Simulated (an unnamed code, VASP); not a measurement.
**Si3Ge in VASP and in the unnamed code**

```
Si Ge
1.0
     3.57972    0.00000    0.00000
     0.00000    3.57972    0.00000
     0.00000    0.00000    5.06248
Si Ge
3 1
Direct
  0.50000 0.50000 0.00000
  0.00000 0.50000 0.75000
  0.50000 0.00000 0.25000
  0.00000 0.00000 0.50000
```

Alike in both runs: task relaxation of cell and atoms; functional PBE; k mesh 6 × 6 × 4; occupations gaussian, width 0.1 eV; no spin polarisation.

|  | VASP | unnamed code |
| --- | --- | --- |
| version | VASP 6.6.1 | unnamed code |
| potentials or method | VASP PAW PBE potentials, release 64 (Si, Ge_d), cutoff 600 eV | scalar-relativistic, plane waves, PAW |
| valence electrons in the cell | 26 | 26 |

VASP gave:

* gap on the k mesh at the Fermi level, each at its own relaxed structure (eV): 0.40
* relaxed volume (Å³/atom): 21.21
* relaxed length of the cell vector where the two differ most in proportion (Å): 3.919

Which values does the unnamed code return?

gap on the k mesh at the Fermi level, each at its own relaxed structure (eV): 0.39; relaxed volume (Å³/atom): 21.17; relaxed length of the cell vector where the two differ most in proportion (Å): 3.916.

Noted on VASP's run: the volume moved by over 15 %.

Run times:

|  | VASP | unnamed code |
| --- | --- | --- |
| wall time | not given | 32 s |
| run on | 1 core | 1 thread |
| processor | Intel Xeon Platinum 8375C (Ice Lake) | Intel Xeon Platinum 8259CL (Skylake/Cascade Lake) |
| launch command | `mpirun -np 1 vasp_std > vasp.out` | `dft run input.yaml --threads 1 --pin off --max-ram 2560MiB --backend cpu --events-out ev --progress --plain --runs-dir out` |

Each run was timed once on a shared host, so it is rough. The unnamed code's time covers its whole relaxation, of 8 steps. The unnamed code was a development build.
